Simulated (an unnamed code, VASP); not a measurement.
Two plane-wave programs on Cd3O2

```
CELL_PARAMETERS angstrom
5.56049 0.00000 0.00000
-2.78025 4.81553 0.00000
0.00000 0.00000 7.98634
ATOMIC_POSITIONS crystal
Cd 0.00000 0.00000 0.30504
Cd 0.00000 0.00000 0.69496
Cd 0.33333 0.66667 0.00000
Cd 0.66667 0.33333 0.00000
Cd 0.33333 0.66667 0.50000
Cd 0.66667 0.33333 0.50000
O 0.33333 0.66667 0.24986
O 0.33333 0.66667 0.75014
O 0.66667 0.33333 0.75014
O 0.66667 0.33333 0.24986
```

Alike in both runs: functional PBE; k mesh 4 × 4 × 2; occupations gaussian, width 0.2 eV; no spin polarisation.

The unnamed code relaxed the structure, and its values are those at the end. VASP's run is a single point on that final structure, the one shown.

|  | VASP | unnamed code |
| --- | --- | --- |
| version | VASP 6.6.1 | unnamed code |
| potentials or method | VASP PAW PBE potentials, release 64 (Cd_sv_GW, O) | scalar-relativistic, plane waves, PAW |
| plane-wave cutoff (eV) | 700 | 420 |
| valence electrons in the cell | 144 | 144 |

```tsv
	VASP	unnamed code	unnamed code less VASP
gap on the k mesh at the Fermi level (eV)	0.10	0.10	0.000
least direct gap on the mesh (eV)	0.12	0.11	-0.002
pressure (GPa)	-0.2	-0.1	+0.05
rms of the force components (eV/Å)	0.031	0.031	0.0000
```

Time and hardware:

|  | unnamed code | VASP |
| --- | --- | --- |
| wall time | 61 s | not given |
| run on | 1 thread | 1 core |
| processor | Arm Neoverse V2 | AMD EPYC 7R13 (Zen 3) |
| launch command | `dft run input.yaml --threads 1 --pin off --max-ram 2560MiB --backend cpu --events-out ev --progress --plain --runs-dir out` | `mpirun -np 1 vasp_std > vasp.out` |

Each time is that of a single run on a host shared with other jobs, which can slow it. The unnamed code's time covers its whole relaxation, of 6 steps. The unnamed code was a development build. These times show the scale of the cost.
